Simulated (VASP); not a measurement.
# TePb in VASP: single point with PBE

Aim: the single point of TePb with PBE.

All numbers are computed with VASP 6.6.1; they aren't measurements. Logs are shortened: lines on timing, memory, paths and dates and some standing lists are left out, and cuts for length are marked.

### 1 The cell of the first run

The cell holds a slab with vacuum, 4 atoms: a = 4.646 Å, b = 4.646 Å, c = 17.285 Å, α = 90.00°, β = 90.00°, γ = 90.00°.

### 2 Single point, PBE

INCAR

```
SYSTEM = TePb
ALGO = Normal
DIPOL = 0.5 0.5 0.500
EDIFF = 1E-6
ENCUT = 400
GGA = PE
GGA_COMPAT = .False.
IDIPOL = 3
ISIF = 2
ISMEAR = 0
LASPH = .True.
LCHARG = .False.
LDIPOL = .True.
LREAL = .False.
LWAVE = .False.
NBANDS = 28
NELM = 120
NELMDL = -8
PREC = Accurate
SIGMA = 0.03
```

KPOINTS

```
k-points
0
Gamma
  6 6 1
  0 0 0
```

POSCAR

```
TePb
1.0
    4.6456710718      0.0000000000      0.0000000000
    0.0000000000      4.6456710718      0.0000000000
    0.0000000000      0.0000000000     17.2849854970
Pb Te
2 2
Direct
    0.0000000000      0.0000000000      0.4219472660
    0.5000000000      0.5000000000      0.5780524617
    0.5000000000      0.5000000000      0.4025364532
    0.0000000000      0.0000000000      0.5974638192
```

Potentials or basis: VASP PAW PBE potentials, release 64 (Pb_d, Te).

Run with:

```sh
$ cat potpaw_PBE.64/Pb_d/POTCAR potpaw_PBE.64/Te/POTCAR > POTCAR
$ mpirun -np 1 vasp_std > vasp.out
```

OUTCAR:

```text
SYSTEM = TePb
   EDIFF = 1E-6
   ENCUT = 400
   GGA = PE
   ISIF = 2
   ISMEAR = 0
   LASPH = .True.
   LREAL = .False.
   NELM = 120
   NELMDL = -8
   PREC = Accurate

 ion  position               nearest neighbor table
   1  0.000  0.000  0.422-   4 3.03   3 3.30   3 3.30   3 3.30   3 3.30
   2  0.500  0.500  0.578-   3 3.03   4 3.30   4 3.30   4 3.30   4 3.30
   3  0.500  0.500  0.403-   2 3.03   1 3.30   1 3.30   1 3.30   1 3.30
   4  0.000  0.000  0.597-   1 3.03   2 3.30   2 3.30   2 3.30   2 3.30

  LATTYP: Found a simple tetragonal cell.
 ALAT       =     4.6456710718
 C/A-ratio  =     3.7206649437

  Lattice vectors:

 A1 = (   4.6456710718,   0.0000000000,   0.0000000000)
 A2 = (   0.0000000000,   4.6456710718,   0.0000000000)
 A3 = (   0.0000000000,   0.0000000000,  17.2849854970)

Analysis of symmetry for initial positions (statically):
=====================================================================
 Subroutine PRICEL returns:
 Original cell was already a primitive cell.

 Routine SETGRP: Setting up the symmetry group for a
 simple tetragonal supercell.

 Subroutine GETGRP returns: Found 16 space group operations
 (whereof  8 operations were pure point group operations)
 out of a pool of 16 trial point group operations.

The static configuration has the point symmetry C_4v.
 The point group associated with its full space group is D_4h.

Analysis of symmetry for dynamics (positions and initial velocities):
=====================================================================
 Subroutine PRICEL returns:
 Original cell was already a primitive cell.

 Routine SETGRP: Setting up the symmetry group for a
 simple tetragonal supercell.

 Subroutine GETGRP returns: Found 16 space group operations
 (whereof  8 operations were pure point group operations)
 out of a pool of 16 trial point group operations.

The dynamic configuration has the point symmetry C_4v.
 The point group associated with its full space group is D_4h.

 Subroutine INISYM returns: Found 16 space group operations
 (whereof  8 operations are pure point group operations),
 and found     1 'primitive' translations

----------------------------------------------------------------------------------------

                                     Primitive cell

  volume of cell :     373.0490

  direct lattice vectors                    reciprocal lattice vectors
     4.645671072  0.000000000  0.000000000     0.215254155  0.000000000  0.000000000
     0.000000000  4.645671072  0.000000000     0.000000000  0.215254155  0.000000000
     0.000000000  0.000000000 17.284985497     0.000000000  0.000000000  0.057853679

  length of vectors
     4.645671072  4.645671072 17.284985497     0.215254155  0.215254155  0.057853679

  position of ions in fractional coordinates (direct lattice)
     0.000000000  0.000000000  0.421947266
     0.500000000  0.500000000  0.578052462
     0.500000000  0.500000000  0.402536453
     0.000000000  0.000000000  0.597463819

  ion indices of the primitive-cell ions
   primitive index   ion index
                 1           1
                 2           2
                 3           3
                 4           4

----------------------------------------------------------------------------------------

 KPOINTS: k-points

Automatic generation of k-mesh.
 Grid dimensions read from file:
 generate k-points for:    6    6    1

 Generating k-lattice:

  Cartesian coordinates                     Fractional coordinates (reciprocal lattice)
     0.035875692  0.000000000  0.000000000     0.166666667  0.000000000  0.000000000
     0.000000000  0.035875692  0.000000000     0.000000000  0.166666667  0.000000000
     0.000000000  0.000000000  0.057853679     0.000000000  0.000000000  1.000000000

  Length of vectors
     0.035875692  0.035875692  0.057853679

  Shift w.r.t. Gamma in fractional coordinates (k-lattice)
     0.000000000  0.000000000  0.000000000

 Subroutine IBZKPT returns following result:
 ===========================================

 Found     10 irreducible k-points:

 Following reciprocal coordinates:
            Coordinates               Weight
  0.000000  0.000000  0.000000      1.000000
  0.166667  0.000000  0.000000      4.000000
  0.333333  0.000000  0.000000      4.000000
  0.500000  0.000000  0.000000      2.000000
  0.166667  0.166667  0.000000      4.000000
  0.333333  0.166667  0.000000      8.000000
  0.500000  0.166667  0.000000      4.000000
  0.333333  0.333333  0.000000      4.000000
  0.500000  0.333333  0.000000      4.000000
  0.500000  0.500000  0.000000      1.000000
   k-points           NKPTS =     10   k-points in BZ     NKDIM =     10   number of bands    NBANDS=     28
   number of dos      NEDOS =    301   number of ions     NIONS =      4
   total plane-waves  NPLWV = 108000
   dimension x,y,z NGX =    30 NGY =   30 NGZ =  120
   dimension x,y,z NGXF=    60 NGYF=   60 NGZF=  240
   ions per type =               2   2
   NGX,Y,Z   is equivalent  to a cutoff of  10.74, 10.74, 11.54 a.u.
   NGXF,Y,Z  is equivalent  to a cutoff of  21.47, 21.47, 23.08 a.u.
 SYSTEM =  TePb
   PREC   = accura    normal or accurate (medium, high low for compatibility)
   ISTART =      0    job   : 0-new  1-cont  2-samecut
   ICHARG =      2    charge: 1-file 2-atom 10-const
   ISPIN  =      1    spin polarized calculation?
   LNONCOLLINEAR =      F non collinear calculations
   LSORBIT =      F    spin-orbit coupling
   LASPH  =      T    aspherical Exc in radial PAW
   ENCUT  =  400.0 eV  29.40 Ry    5.42 a.u.   7.58  7.58 28.19*2*pi/ulx,y,z
   NELM   =    120;   NELMIN=  2; NELMDL= -8     # of ELM steps
   EDIFF  = 0.1E-05   stopping-criterion for ELM
   LREAL  =      F    real-space projection
   EDIFFG = 0.1E-04   stopping-criterion for IOM
   NSW    =      0    number of steps for IOM
   IBRION =     -1    ionic relax: 0-MD 1-quasi-New 2-CG
   NFREE  =      0    steps in history (QN), initial steepest desc. (CG)
   ISIF   =      2    stress and relaxation
   ISYM   =      2    0-nonsym 1-usesym 2-fastsym
   POTIM  = 0.5000    time-step for ionic-motion
   TEBEG  =    0.0;   TEEND  =   0.0 temperature during run
   PSTRESS=    0.0 pullay stress
   NELECT =      40.0000    total number of electrons
   NUPDOWN=      -1.0000    fix difference up-down
   EMIN   =  10.00;   EMAX   =-10.00  energy-range for DOS
   EFERMI =   0.00;   METHOD = LEGACY
   ISMEAR =     0;   SIGMA  =   0.03  broadening in eV -4-tet -1-fermi 0-gaus
   EFERMI_NEDOS =   21; number of points for ismear=-14 and -15
   IALGO  =     38    algorithm
   IMIX   =      4    mixing-type and parameters
     AMIX     =   0.40;   BMIX     =  1.00
     AMIX_MAG =   1.60;   BMIX_MAG =  1.00
  volume/ion in A,a.u.               =      93.26       629.36
  Fermi-wavevector in a.u.,A,eV,Ry     =   0.777749  1.469733  8.230078  0.604894
  Thomas-Fermi vector in A             =   1.880501
   LORBIT       =      0    0 simple, 1 ext, 2 COOP (PROOUT), +10 PAW based schemes
   GGA     = PE    functional components
   LHFCALC =     F    Hartree Fock is set to
   AEXX    =    0.0000 exact exchange contribution
   IVDW    =     0    specifies the selected vdW correction
   LEPSILON=     F    determine dielectric tensor
   LRPA    =     F    only Hartree local field effects (RPA)
 non-spin polarized calculation
 Gauss-broadening in eV      SIGMA  =   0.03
  energy-cutoff  :      400.00
  volume of cell :      373.05
 maximum number of plane-waves:      6821
   NGX = 15   NGY = 15   NGZ = 57

 number of electron      39.9999986 magnetization

 dipolmoment           0.000000      0.000000      0.000006 electrons x Angstroem

 Free energy of the ion-electron system (eV)
  ---------------------------------------------------
  ext. energy  EPLUGINS =         0.00000000
  ---------------------------------------------------
  free energy    TOTEN  =       -14.74323028 eV

  energy without entropy =      -14.74323028  energy(sigma->0) =      -14.74323028

 E-fermi :  -0.9516     XC(G=0):  -4.0611

 val. band max:       -1.1077279519   @ k =   0.3333   0.0000   0.0000
 cond. band min:       0.4565120376   @ k =   0.5000   0.0000   0.0000
 fundamental gap:      1.5642399896
 Fermi energy:        -0.9515935210

 k-point     1 :       0.0000    0.0000    0.0000
  band No.  band energies     occupation
      1     -17.6310      2.00000
      2     -17.5771      2.00000
      3     -17.5759      2.00000
      4     -17.5739      2.00000
      5     -17.5699      2.00000
      6     -17.5699      2.00000
[... 20 lines left out ...]
     27       3.6364      0.00000
     28       3.6364      0.00000

 k-point     2 :       0.1667    0.0000    0.0000
  band No.  band energies     occupation
      1     -17.6249      2.00000
      2     -17.5783      2.00000
      3     -17.5777      2.00000
      4     -17.5735      2.00000
      5     -17.5724      2.00000
      6     -17.5680      2.00000
[... 20 lines left out ...]
     27       3.2999      0.00000
     28       3.7890      0.00000

 k-point     3 :       0.3333    0.0000    0.0000
  band No.  band energies     occupation
      1     -17.6105      2.00000
      2     -17.5840      2.00000
      3     -17.5838      2.00000
      4     -17.5795      2.00000
      5     -17.5701      2.00000
      6     -17.5604      2.00000
[... 20 lines left out ...]
     27       3.7903      0.00000
     28       4.5768      0.00000

 k-point     4 :       0.5000    0.0000    0.0000
  band No.  band energies     occupation
      1     -17.5952      2.00000
      2     -17.5952      2.00000
      3     -17.5850      2.00000
      4     -17.5849      2.00000
      5     -17.5652      2.00000
      6     -17.5652      2.00000
[... 144 lines left out ...]
     27       4.3566      0.00000
     28       5.2885      0.00000

 k-point     9 :       0.5000    0.3333    0.0000
  band No.  band energies     occupation
      1     -17.6137      2.00000
      2     -17.6137      2.00000
      3     -17.5773      2.00000
      4     -17.5773      2.00000
      5     -17.5685      2.00000
      6     -17.5685      2.00000
[... 20 lines left out ...]
     27       4.9821      0.00000
     28       4.9821      0.00000

 k-point    10 :       0.5000    0.5000    0.0000
  band No.  band energies     occupation
      1     -17.6192      2.00000
      2     -17.6192      2.00000
      3     -17.5781      2.00000
      4     -17.5781      2.00000
      5     -17.5681      2.00000
      6     -17.5681      2.00000
[... 20 lines left out ...]
     27       5.4029      0.00000
     28       5.4029      0.00000

------------------------ aborting loop because EDIFF is reached ----------------------------------------

 vacuum level on the upper side and lower side of the slab       (xc-potential included)        -0.125        -0.124

  FORCE on cell =-STRESS in cart. coord.  units (eV):
  Direction    XX          YY          ZZ          XY          YZ          ZX
  --------------------------------------------------------------------------------------
  -------------------------------------------------------------------------------------
  Total       -0.0774143     -0.0774143     -0.0153954      0.0000000      0.0000000      0.0000000
  in kB       -0.3324801     -0.3324801     -0.0661206      0.0000000      0.0000000      0.0000000
  external PRESSURE =      -0.2436936 kB  Pullay stress =       0.0000000 kB

 VOLUME and BASIS-vectors are now :
 -----------------------------------------------------------------------------
  energy-cutoff  :      400.00
  volume of cell :      373.05
      direct lattice vectors                 reciprocal lattice vectors
     4.645671072  0.000000000  0.000000000     0.215254155  0.000000000  0.000000000
     0.000000000  4.645671072  0.000000000     0.000000000  0.215254155  0.000000000
     0.000000000  0.000000000 17.284985497     0.000000000  0.000000000  0.057853679

 POSITION                                       TOTAL-FORCE (eV/Angst)
 -----------------------------------------------------------------------------------
      0.00000      0.00000      7.29335         0.000000     -0.000000     -0.005587
      2.32284      2.32284      9.99163         0.000000      0.000000      0.005587
      2.32284      2.32284      6.95784         0.000000      0.000000     -0.003511
      0.00000      0.00000     10.32715         0.000000      0.000000      0.003511
 -----------------------------------------------------------------------------------
    total drift:                                0.000000      0.000000      0.003045

  FREE ENERGIE OF THE ION-ELECTRON SYSTEM (eV)
  ---------------------------------------------------
  free  energy   TOTEN  =       -14.7432302782 eV

  energy  without entropy=      -14.7432302782  energy(sigma->0) =      -14.74323028

 vacuum level on the upper side and lower side of the slab         3.559         3.559
```

It took 2.6 min on 1 thread of Intel Xeon 8481C, shared host; peak memory 0.33 GiB.

Results:

```yaml
Free_energy: -14.7432 eV
Largest_force: 0.006 eV/Å
Band_gap_on_the_k_mesh: 1.56 eV (least direct gap 1.67 eV)
```

Forces in eV/Å, atoms in the order of the input:
```
Pb   0.000  0.000 -0.006
Pb   0.000  0.000  0.006
Te   0.000  0.000 -0.004
Te   0.000  0.000  0.004
```

Levels at points of the mesh, in eV from the valence-band top:
```tsv
k point	band 16	band 17	band 18	band 19	band 20	band 21	band 22	band 23	band 24	band 25
(0.00, 0.00, 0.00)	-2.10	-2.10	-1.13	-1.13	-0.56	2.16	3.98	4.05	4.39	4.39
(0.50, 0.00, 0.00)	-1.67	-0.59	-0.59	-0.11	-0.11	1.56	1.56	1.85	1.85	2.67
(0.50, 0.50, 0.00)	-3.68	-2.55	-2.55	-1.24	-1.24	3.21	3.21	4.04	4.04	5.67
```

Caveat: spin-orbit coupling is left out, which moves the levels of the heavy elements.
